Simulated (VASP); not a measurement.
Write the native input for VASP 6.6.1 that does the following.

```
Task                   : single point
Functional             : PBE
Potentials or basis    : VASP PAW PBE potentials, release 64 (Ag, H, Cs_sv)
Cutoff                 : 500 eV
k mesh                 : 5 × 6 × 5
Occupations            : fermi-dirac, width 0.1 eV
Spin                   : no spin polarisation
Dipole correction      : no
Further INCAR settings : ALGO = Normal; EDIFF = 1e-06; NBANDS = 44
```

The structure of CsAg2H2 lies in POSCAR:

```
CsAg2H2
1.0
    2.9066810000      4.4755220000      3.3598000000
    6.2467300000      0.0000000000      0.0000000000
   -2.9066810000      4.4755220000     -3.3598000000
Ag H Cs
4 4 2
Direct
    0.0000000000      0.5000000000      0.5000000000
    0.0000000000      0.0000000000      0.5000000000
    0.5000000000      0.0000000000      0.5000000000
    0.0000000000      0.5000000000      0.0000000000
    0.6410000000      0.8650000000      0.7490000000
    0.2490000000      0.6350000000      0.1410000000
    0.3590000000      0.1350000000      0.2510000000
    0.7510000000      0.3650000000      0.8590000000
    0.3750000000      0.7500000000      0.8750000000
    0.6250000000      0.2500000000      0.1250000000
```

One way to write it, as run:

INCAR

```
SYSTEM = CsAg2H2
PREC     = Accurate       ! precision mode
ENCUT    = 500            ! plane-wave cutoff, eV
EDIFF    = 1E-6           ! SCF threshold, eV
ISMEAR   = -1             ! smearing method
SIGMA    = 0.1            ! smearing width, eV
LREAL    = .FALSE.        ! projectors in reciprocal space
LASPH    = .TRUE.         ! aspherical terms in the spheres
NELM     = 120            ! most SCF steps
ALGO     = Normal         ! electronic algorithm
ISIF     = 2              ! what is computed and relaxed
LWAVE    = .FALSE.        ! write WAVECAR
LCHARG   = .FALSE.        ! write CHGCAR
GGA      = PE             ! functional
NBANDS   = 44             ! bands
GGA_COMPAT= .FALSE.
```

KPOINTS

```
regular mesh
0
G
  5 6 5
  0 0 0
```

Potentials or basis: VASP PAW PBE potentials, release 64 (Ag, H, Cs_sv).

Command:

```console
$ cat potpaw_PBE.64/Ag/POTCAR potpaw_PBE.64/H/POTCAR potpaw_PBE.64/Cs_sv/POTCAR > POTCAR
$ mpirun -np 1 vasp_std > vasp.out
```

It gave:

| Item | Value |
| --- | --- |
| Pressure | 1.7 GPa |
| Largest force | 2.012 eV/Å |
| Band gap on the k mesh | zero (bands 33 and 34 overlap by 0.93 eV) |

Caveat: the stress differs along the axes, from -1 to 6 GPa; spin-orbit coupling is left out, which moves the levels of the heavy elements; forces of over 1 eV/Å act on the atoms, so gaps and moduli don't describe the material at rest.

Wall time 4.8 min on 1 thread of Intel(R) Xeon(R) Processor (Emerald Rapids) (shared host), peak memory 0.52 GiB.
